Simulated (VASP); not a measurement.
A run of VASP 6.6.1:

The input INCAR:

```
PREC = Accurate
ENCUT = 520
EDIFF = 1E-6
ISMEAR = 0
SIGMA = 0.02
LREAL = False
LASPH = True
NELM = 60
ALGO = Normal
ISIF = 2
LWAVE = False
LCHARG = False
GGA = PE
NBANDS = 32
```

Contents of KPOINTS:

```
Automatic mesh
0
Gamma
  6 6 6
```

The input POSCAR:

```
Bi2Se3
1.0
    2.0945825474      1.2540272984     10.3104004544
   -2.0945825474      1.2540272984     10.3104004544
    0.0000000000     -2.3702432833     10.2945354188
Bi Se
2 3
Direct
    0.3942104677      0.3942104677      0.4005703792
    0.6057895323      0.6057895323      0.5994296208
    0.0000000000      0.0000000000      0.0000000000
    0.2234552816      0.2234552816      0.2120678810
    0.7765447184      0.7765447184      0.7879321190
```

Potentials or basis: VASP PAW PBE potentials, release 64 (Bi_d, Se).

Run with:

```console
$ cat potpaw_PBE.64/Bi_d/POTCAR potpaw_PBE.64/Se/POTCAR > POTCAR
$ mpirun -np 1 vasp_std > vasp.out
```

Hardware: 1 thread of AMD EPYC 9R45 96-Core Processor (Zen 5), on a shared host.

Task: How long does it take, and how much memory?

Result: It took 14 min on 1 thread of AMD EPYC 9R45 96-Core Processor (Zen 5) (shared host), peak memory 1 GiB. Counts: scf iterations 14, k points 68.
